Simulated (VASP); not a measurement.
# SrLi16Nb15O47 (a cell with a defect) in VASP: further runs

The runs below take SrLi16Nb15O47 (a cell with a defect) through single point, with PBE.

All numbers are computed with VASP 6.6.1; they aren't measurements. Logs are shortened: lines on timing, memory, paths and dates and some standing lists are left out, and cuts for length are marked.

## 1. The cell of the first run

The cell holds a defect, 79 atoms: a = 11.101 Å, b = 11.101 Å, c = 11.101 Å, α = 55.75°, β = 55.75°, γ = 55.75°.

## 2. Single point, PBE, collinear spin

The input, INCAR:

```
PREC = Accurate
ENCUT = 520
EDIFF = 1E-7
ISMEAR = 0
SIGMA = 0.01
LREAL = Auto
LASPH = True
NELM = 150
ALGO = Normal
ISIF = 2
LWAVE = False
LCHARG = False
ISPIN = 2
MAGMOM = 0 0.01 0 0 0 0 0 0 0 0 0 0 0 0 0 0 0.02 0 0 0 0 -0.01 0 0 0 -0.01 0 0 -0.01 0 0 0 0 0 0 0.01 0.01 0 0 0.03 0 0.01 0 0.03 0.36 0.53 0.02 0 0 0 0 0 0 0.01 0 0.52 0 0.38 0 0 0.03 0 0 0 0 0 0.01 0 0 0 0 0 0 0 0 0 0 0 0
LORBIT = 11
NUPDOWN = 2.0
LMAXMIX = 4
GGA = PE
NBANDS = 316
NELECT = 534.0
NCORE = 4
```

The input, KPOINTS:

```
Automatic mesh
0
Gamma
  1 1 1
```

The input, POSCAR:

```
SrLi16Nb15O47
1.0
    5.1899002700      2.9963903200      9.3444465000
   -5.1899002700      2.9963903200      9.3444465000
    0.0000000000     -5.9927806400      9.3444465000
Li Sr Nb O
16 1 15 47
Direct
    0.3575163070      0.3548424137      0.3650051422
    0.0968402359      0.1033350550      0.1193222706
    0.3627496035      0.3565214726      0.8895639863
    0.1056403266      0.1098550340      0.6158419757
    0.3613782430      0.8629418201      0.3568572134
    0.1118101779      0.6074500784      0.1075604813
    0.3592329266      0.8536363540      0.8543217861
    0.0735351981      0.6361027375      0.5987597860
    0.8638860762      0.3561661054      0.3601147223
    0.6063078434      0.1060764356      0.1183937296
    0.8598920883      0.3556607407      0.8640199977
    0.6114701096      0.1024549217      0.6097080631
    0.8637285746      0.8558450816      0.3569961604
    0.6148224394      0.6118246518      0.0988146066
    0.8620605824      0.8586818672      0.8617034162
    0.6040426287      0.6019460308      0.6072994614
    0.4858261113      0.4878254234      0.5044490296
    0.2466316997      0.2474110437      0.2552957392
    0.4968715613      0.4990386691      0.9994815653
    0.2428962313      0.2343340855      0.7671436694
    0.5045994316      0.9921714120      0.4991630760
    0.2502085367      0.7491406036      0.2419205551
    0.5113596702      1.0005389993      0.9955675186
    0.2503837285      0.7521550832      0.7478381314
    0.9982636407      0.4981396027      0.5031486551
    0.7479139609      0.2447037436      0.2469412055
    0.9987043139      0.5062139484      0.9941019659
    0.7502377522      0.2492935108      0.7536608355
    0.9975329476      0.9941115179      0.5129742871
    0.7529144834      0.7425541682      0.2499498122
    0.9949508180      0.9947303596      1.0058425540
    0.7448087543      0.7511933595      0.7510828442
    0.1405442543      0.3213691113      0.4464353441
    0.3201791826      0.4433385599      0.1401409443
    0.4403512305      0.1428828313      0.3278652775
    0.1926033972      0.0700454269      0.3929262024
    0.3939394446      0.1878106143      0.0795062086
    0.0751802219      0.3873357333      0.1895476448
    0.1557872296      0.3326647719      0.9207790061
    0.4429623338      0.1476619791      0.8244358915
    0.2040356530      0.0541106706      0.8907795073
    0.3975168174      0.2236666112      0.5713585480
    0.0743960886      0.3895372879      0.6964926310
    0.1322534720      0.8240435248      0.4488079605
    0.3228057942      0.9441034750      0.1399095979
    0.4398440503      0.6928367060      0.2713944702
    0.2028881675      0.5683272047      0.3990749032
    0.3776477090      0.6971887233      0.0638629543
    0.0657101042      0.8987986599      0.1951508882
    0.1357047991      0.8180642845      0.9496231503
    0.3184487286      0.9505029647      0.6450003116
    0.4461605192      0.6370324314      0.8188626535
    0.2009025535      0.5699343878      0.8825427374
    0.3804965849      0.7133338301      0.5667685220
    0.0645224571      0.8945622754      0.6984631355
    0.6979319825      0.2725160513      0.4343604255
    0.8287324047      0.4438094958      0.1266056508
    0.9438084889      0.1410545557      0.3237710691
    0.6961890182      0.0639328369      0.3791922410
    0.9022884793      0.1940989524      0.0655076058
    0.5652485790      0.3971245650      0.2028687251
    0.6431244451      0.3165626185      0.9537691827
    0.8211835653      0.4446835442      0.6419225008
    0.9460345677      0.1408509145      0.8244452752
    0.6977307080      0.0648255108      0.8937441038
    0.8908422204      0.1964808462      0.5746436334
    0.5662059116      0.3817384322      0.7181540410
    0.6333231254      0.8154337981      0.4484127490
    0.8170797293      0.9438101478      0.1440667145
    0.9485758593      0.6404393638      0.3217922311
    0.7095671368      0.5647887493      0.3839430984
    0.8955264917      0.6923182959      0.0653398535
    0.5746050306      0.8877380280      0.1937496239
    0.6405978927      0.8220118200      0.9416044075
    0.8170633824      0.9446374653      0.6437188697
    0.9448059496      0.6439393220      0.8143666302
    0.6897696340      0.5743442999      0.8925939811
    0.8871239602      0.6962109476      0.5712207882
    0.5685956525      0.8975189705      0.6917215663
```

Potentials or basis: VASP PAW PBE potentials, release 64 (Li_sv, Sr_sv, Nb_sv, O).

Command:

```sh
$ cat potpaw_PBE.64/Li_sv/POTCAR potpaw_PBE.64/Sr_sv/POTCAR potpaw_PBE.64/Nb_sv/POTCAR potpaw_PBE.64/O/POTCAR > POTCAR
$ mpirun -np 4 vasp_gam > vasp.out
```

OUTCAR:

```text
PREC = Accurate
   ENCUT = 520
   EDIFF = 1E-7
   ISMEAR = 0
   LREAL = Auto
   LASPH = True
   NELM = 150
   ISIF = 2
   ISPIN = 2
   LORBIT = 11
   NUPDOWN = 2.0
   GGA = PE
   NELECT = 534.0

 ion  position               nearest neighbor table
   1  0.358  0.355  0.365-  42 2.06  61 2.09  47 2.10  35 2.19  33 2.22  17 3.75
   2  0.097  0.103  0.119-  58 2.03  60 2.09  49 2.09  45 2.16
   3  0.363  0.357  0.890-  37 1.93  53 2.00  67 2.02  39 2.27  17 3.30
   4  0.106  0.110  0.616-  64 2.05  51 2.08  33 2.11  66 2.23  55 2.25
   5  0.361  0.863  0.357-  54 2.01  36 2.07  73 2.07  46 2.11  45 2.25  17 3.21
   6  0.112  0.607  0.108-  50 2.04  34 2.06  70 2.11  72 2.26  38 2.27
   7  0.359  0.854  0.854-  41 2.00  48 2.01  79 2.11  51 2.14  52 2.21  50 2.26
   8  0.074  0.636  0.599-  78 1.94  44 1.99  76 2.01  47 2.15  17 3.58
   9  0.864  0.356  0.360-  71 2.02  56 2.07  66 2.09  38 2.09  58 2.22  17 3.24
  10  0.606  0.106  0.118-  69 2.06  35 2.09  62 2.10  37 2.21  73 2.25
  11  0.860  0.356  0.864-  60 2.04  43 2.12  77 2.14  64 2.22  62 2.23  63 2.28
  12  0.611  0.102  0.610-  56 2.02  75 2.04  42 2.13  79 2.15  40 2.17  17 3.33
  13  0.864  0.856  0.357-  59 2.04  49 2.05  78 2.07  70 2.20  69 2.24
  14  0.615  0.612  0.099-  46 2.01  74 2.04  57 2.10  77 2.16  61 2.23  17 3.49
  15  0.862  0.859  0.862-  55 2.03  72 2.03  65 2.04  76 2.28
  16  0.604  0.602  0.607-  68 2.09  52 2.09  63 2.13  67 2.20  71 2.24  54 2.25  17 3.13
  17  0.486  0.488  0.504-  56 2.36  46 2.38  54 2.42  67 2.42  71 2.46  16 3.13  42 3.17   5 3.21
                             9 3.24   3 3.30  12 3.33  47 3.44  40 3.48  14 3.49  61 3.53   8 3.58
  18  0.247  0.247  0.255-  36 1.87  38 1.88  37 1.89  33 2.15  35 2.17  34 2.17
  19  0.497  0.499  0.999-  34 1.87  62 1.88  52 1.88  48 2.13  77 2.17  61 2.25
  20  0.243  0.234  0.767-  41 1.81  42 1.88  43 1.89  39 2.02  40 2.18  17 3.76
  21  0.505  0.992  0.499-  68 1.84  35 1.88  51 1.89  59 2.11  79 2.13
  22  0.250  0.749  0.242-  48 1.86  47 1.89  49 1.90  46 2.00  45 2.19  44 2.28  17 3.78
  23  0.511  0.001  0.996-  74 1.87  40 1.89  45 1.98  65 2.05  73 2.13  37 2.16
  24  0.250  0.752  0.748-  54 1.82  53 1.88  55 1.92  52 2.16  50 2.18  51 2.19  17 3.88
  25  0.998  0.498  0.503-  63 1.86  33 1.88  70 1.88  78 2.17  43 2.18  47 2.26
  26  0.748  0.245  0.247-  61 1.88  59 1.88  60 1.90  56 1.99  58 2.22  57 2.24  17 3.80
  27  0.999  0.506  0.994-  57 1.84  76 1.89  39 1.95  72 2.09  53 2.18  38 2.18
  28  0.750  0.249  0.754-  67 1.83  66 1.88  65 1.92  63 2.16  64 2.17  62 2.19  17 3.93
  29  0.998  0.994  0.513-  44 1.86  75 1.87  58 1.97  55 2.06  36 2.17  66 2.18
  30  0.753  0.743  0.250-  71 1.82  73 1.89  72 1.91  69 2.18  68 2.19  70 2.19  17 3.97
  31  0.995  0.995  0.006-  69 1.86  50 1.87  64 1.88  49 2.14  60 2.17  41 2.21
  32  0.745  0.751  0.751-  77 1.87  79 1.89  78 1.89  74 2.13  75 2.16  76 2.16
  33  0.141  0.321  0.446-  25 1.88   4 2.11  18 2.15   1 2.22
  34  0.320  0.443  0.140-  19 1.87   6 2.06  18 2.17
[... 31 lines left out ...]
  66  0.891  0.196  0.575-  28 1.88   9 2.09  29 2.18   4 2.23
  67  0.566  0.382  0.718-  28 1.83   3 2.02  16 2.20  17 2.42
  68  0.633  0.815  0.448-  21 1.84  16 2.09  30 2.19
  69  0.817  0.944  0.144-  31 1.86  10 2.06  30 2.18  13 2.24
[... 345 lines left out ...]
 Fermi energy:         3.2733613822

 spin component 1

 k-point     1 :       0.0000    0.0000    0.0000
  band No.  band energies     occupation
      1     -51.2418      1.00000
      2     -51.1696      1.00000
      3     -51.1151      1.00000
      4     -51.1024      1.00000
      5     -51.0737      1.00000
      6     -51.0331      1.00000
[... 271 lines left out ...]
    278       7.1890      0.00000
    279       7.2600      0.00000
 Fermi energy:         3.2733613822

 spin component 2

 k-point     1 :       0.0000    0.0000    0.0000
  band No.  band energies     occupation
      1     -51.2478      1.00000
      2     -51.1700      1.00000
      3     -51.1150      1.00000
      4     -51.1027      1.00000
      5     -51.0809      1.00000
      6     -51.0330      1.00000
[... 271 lines left out ...]
    278       7.2003      0.00000
    279       7.2722      0.00000
 [bands above 279 left out]

------------------------ aborting loop because EDIFF is reached ----------------------------------------

  FORCE on cell =-STRESS in cart. coord.  units (eV):
  Direction    XX          YY          ZZ          XY          YZ          ZX
  --------------------------------------------------------------------------------------
  -------------------------------------------------------------------------------------
  Total       -2.7160520     -0.3849324      0.1476819     -0.0827119      1.7840208     -1.6201575
  in kB       -4.9909870     -0.7073476      0.2713785     -0.1519904      3.2782968     -2.9771833
  external PRESSURE =      -1.8089853 kB  Pullay stress =       0.0000000 kB

 VOLUME and BASIS-vectors are now :
 -----------------------------------------------------------------------------
  energy-cutoff  :      520.00
  volume of cell :      871.89
      direct lattice vectors                 reciprocal lattice vectors
     5.189900270  2.996390320  9.344446500     0.096340965  0.055622482  0.035671811
    -5.189900270  2.996390320  9.344446500    -0.096340965  0.055622482  0.035671811
     0.000000000 -5.992780640  9.344446500     0.000000000 -0.111244964  0.035671811

 POSITION                                       TOTAL-FORCE (eV/Angst)
 -----------------------------------------------------------------------------------
      0.01388     -0.05289     10.06737         0.001494     -0.002274      0.001454
     -0.03371     -0.11527      2.98553         0.001777     -0.008098     -0.012555
      0.03232     -3.17574     15.03367         0.002883      0.006509     -0.015388
     -0.02187     -3.04490      7.76839        -0.001081      0.006875      0.000065
     -2.60306      1.52997     14.77523        -0.003692     -0.006732     -0.001947
     -2.57232      1.51060      7.72618        -0.003227     -0.000709     -0.001953
[... 71 lines left out ...]
      0.99082      1.32109     20.13313         0.006461     -0.007302     -0.017985
     -1.70708      0.24772     20.16378        -0.004758      0.009845     -0.010709
 -----------------------------------------------------------------------------------
    total drift:                                0.010135      0.001209     -0.005684

  FREE ENERGIE OF THE ION-ELECTRON SYSTEM (eV)
  ---------------------------------------------------
  free  energy   TOTEN  =      -623.4452788121 eV

  energy  without entropy=     -623.4452788121  energy(sigma->0) =     -623.44527881

 total charge

# of ion       s       p       d       tot
------------------------------------------
    1        2.013   0.045   0.000   2.058
    2        2.012   0.044   0.000   2.056
    3        2.018   0.052   0.000   2.070
    4        2.013   0.044   0.000   2.057
    5        2.014   0.047   0.000   2.061
    6        2.013   0.044   0.000   2.057
[... 71 lines left out ...]
   78        1.567   3.510   0.000   5.077
   79        1.569   3.500   0.000   5.069
--------------------------------------------------
tot        141.294 262.229  32.039 435.562

 magnetization (x)

# of ion       s       p       d       tot
------------------------------------------
    1       -0.000  -0.000   0.000  -0.000
    2        0.002   0.002   0.000   0.004
    3       -0.000  -0.000   0.000  -0.000
    4        0.000   0.000   0.000   0.000
    5       -0.000  -0.000   0.000  -0.001
    6       -0.000  -0.000   0.000  -0.000
[... 71 lines left out ...]
   78        0.000   0.002   0.000   0.002
   79        0.000   0.001   0.000   0.001
--------------------------------------------------
tot          0.034   1.676  -0.051   1.658
```

It took 14 min on 4 MPI ranks of AMD EPYC 7R43 (Zen 3), shared host; peak memory 0.5 GiB.

What came out:

```yaml
Free_energy: -623.4453 eV
Largest_force: 0.069 eV/Å
Net_moment: 2.00 μB per cell
Site_moments: Li -0.00, +0.00 (each value once); Sr +0.03; Nb -0.00, +0.00, -0.02, -0.01 (each value once); O +0.00, +0.01, +0.02, +0.31, +0.45, -0.00, +0.44, +0.33, +0.03 (each value once) μB
Valence_electrons_inside_the_program's_atomic_spheres: Li 2.06, 2.07, 2.08, 2.05 (each value once); Sr 8.06; Nb 10.45, 10.59, 10.48, 10.49, 10.38, 10.47, 10.42, 10.46, 10.44 (each value once); O 5.07, 5.06, 5.08, 5.04, 5.02, 5.05, 4.98, 4.96 (each value once)
```

Forces on the atoms (eV/Å):
```
Li   0.001 -0.002  0.001
Li   0.002 -0.008 -0.013
Li   0.003  0.007 -0.015
Li  -0.001  0.007  0.000
Li  -0.004 -0.007 -0.002
Li  -0.003 -0.001 -0.002
Li  -0.007 -0.004 -0.009
Li   0.019  0.004  0.000
Li   0.007  0.001  0.001
Li  -0.005  0.005 -0.009
Li   0.003 -0.002 -0.008
Li   0.003 -0.011 -0.007
Li   0.000  0.002 -0.006
Li   0.008  0.008 -0.009
Li  -0.007  0.003 -0.007
Li   0.000 -0.003 -0.005
Sr  -0.022 -0.050 -0.038
Nb  -0.004  0.003  0.015
Nb  -0.013  0.015  0.035
Nb  -0.032  0.010  0.060
Nb  -0.019  0.001  0.034
Nb  -0.004  0.000  0.025
Nb  -0.004 -0.030  0.012
Nb  -0.037 -0.025  0.049
Nb   0.005 -0.004  0.049
Nb   0.010 -0.017  0.030
Nb   0.008  0.018  0.036
Nb   0.025 -0.020  0.028
Nb  -0.015  0.016  0.030
Nb  -0.019  0.045  0.049
Nb   0.006  0.009  0.043
Nb   0.004  0.011  0.033
O   -0.008  0.005 -0.006
O    0.008  0.008 -0.002
O    0.007 -0.015  0.001
O   -0.004 -0.007 -0.003
O    0.014 -0.013 -0.001
O    0.004  0.002 -0.007
O   -0.002  0.027 -0.014
O   -0.002 -0.003 -0.012
O    0.006 -0.032 -0.030
O    0.005  0.000 -0.004
O    0.003  0.011 -0.013
O    0.006  0.011 -0.012
O    0.006  0.013 -0.007
O   -0.042  0.033 -0.010
O   -0.008 -0.005 -0.010
O    0.012 -0.007 -0.018
O    0.003  0.015 -0.013
O    0.000  0.016 -0.005
O    0.020 -0.002 -0.005
O   -0.003 -0.011 -0.007
O   -0.018 -0.011 -0.003
O    0.001  0.018  0.003
O    0.010  0.010 -0.013
O    0.054  0.025 -0.015
O    0.002 -0.014 -0.016
O    0.000 -0.016 -0.004
O   -0.016  0.001 -0.009
O    0.012  0.000 -0.015
O    0.004  0.004 -0.014
O   -0.010  0.005  0.001
O    0.004 -0.006 -0.006
O   -0.006 -0.001 -0.008
O   -0.012  0.007 -0.004
O    0.009  0.004 -0.010
O    0.002 -0.004  0.017
O    0.018  0.012 -0.015
O    0.011 -0.020 -0.004
O   -0.010  0.000 -0.016
O    0.018 -0.017 -0.001
O    0.012 -0.012 -0.011
O    0.000  0.015 -0.007
O   -0.003  0.017 -0.006
O    0.004 -0.013 -0.014
O   -0.004 -0.016 -0.011
O   -0.013 -0.019 -0.013
O    0.006 -0.007 -0.018
O   -0.005  0.010 -0.011
```

Caveat: the k points lie up to 0.73 Å⁻¹ apart; the cell carries a net charge on a neutralising background, which shifts energy and pressure; the cell is charged against a uniform background, so pressure and absolute levels hang on convention; the cutoff is under 1.25 times the usual one of these potentials, so pressure, stress and relaxed cells hold a basis-set (Pulay) error; the total moment is fixed, so each spin has its own Fermi level.

(Part 1 of 2 ends here.)
